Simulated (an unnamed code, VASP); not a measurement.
**Two plane-wave programs on AgI**

File INCAR:

```
PREC = Accurate
ENCUT = 500
EDIFF = 1E-6
ISMEAR = 0
SIGMA = 0.01
LREAL = False
LASPH = True
NELM = 120
ALGO = Normal
ISIF = 2
LWAVE = False
LCHARG = True
LELF = True
LVHAR = True
NBANDS = 16
GGA_COMPAT = False
```

The input KPOINTS:

```
regular mesh
0
Gamma
  8 8 8
```

POSCAR

```
AgI
1.0
   -2.3243249430      2.3243249430      3.2907521190
    2.3243249430     -2.3243249430      3.2907521190
    2.3243249430      2.3243249430     -3.2907521190
Ag I
1 1
Direct
    0.2500000000      0.7500000000      0.5000000000
    0.0000000000      0.0000000000      0.0000000000
```

Input for the unnamed code:

```yaml
crystal:
  lattice:
    - [-2.324324943, 2.324324943, 3.290752119]
    - [2.324324943, -2.324324943, 3.290752119]
    - [2.324324943, 2.324324943, -3.290752119]
  atoms:
    - { symbol: Ag, position: [0.25, 0.75, 0.5] }
    - { symbol: I, position: [0.0, 0.0, 0.0] }
kpoints:
  mp_grid: { grid: [8, 8, 8] }
  band_path:
    path:
      - [0.0, 0.0, 0.0]
      - [0.0, 0.0, 0.5]
      - [0.25, 0.25, 0.25]
      - [0.0, 0.5, 0.0]
      - [0.5, 0.5, -0.5]
      - [0.3747220829, 0.6252779171, -0.3747220829]
      - [-0.3747220829, 0.3747220829, 0.3747220829]
      - [-0.2494441657, 0.2494441657, 0.5]
      - [0.5, 0.5, -0.2494441657]
    npoints: 1
hamiltonian:
  xc: lda
scf:
  occupations: { method: fixed }
  n_extra_bands: 4
output:
  forces: true
  stress: true
  eigenvalues: true
  write_density: true
  write_potential: true
  elf: true
  volumetric_format: npy
```

Alike in both runs: task single point; functional LDA; k mesh 8 × 8 × 8; no spin polarisation.

```csv
,VASP,unnamed code
version,VASP 6.6.1,unnamed code
potentials or method,"VASP PAW LDA potentials, release 64 (Ag, I)","plane waves, PAW"
plane-wave cutoff (eV),500,420
occupations,"gaussian, width 0.01 eV",fixed
valence electrons in the cell,18,36
```

```tsv
	VASP	unnamed code	unnamed code less VASP
gap on the k mesh at the Fermi level (eV)	1.09	1.06	-0.033
pressure (GPa)	-3.3	-3.3	-0.02
```

LDA's correlation is that of Perdew and Zunger in VASP and of Perdew and Wang (1992) in the unnamed code. VASP's potentials hold 18 valence electrons a cell and the unnamed code's 36, so a difference there can come from the potentials and not from the codes.

Neither program's run includes spin-orbit coupling.

Run times:

- unnamed code: 3.4 s of wall time on 2 threads of an Intel Xeon 6975P-C (Granite Rapids), started by `dft run input.yaml --threads 2 --pin off --max-ram 2211MiB --backend cpu --events-out ev --progress --plain --runs-dir out`.

Each time is that of a single run on a shared host, so it is rough. A run may also have computed things that aren't shown. The unnamed code was a development build.
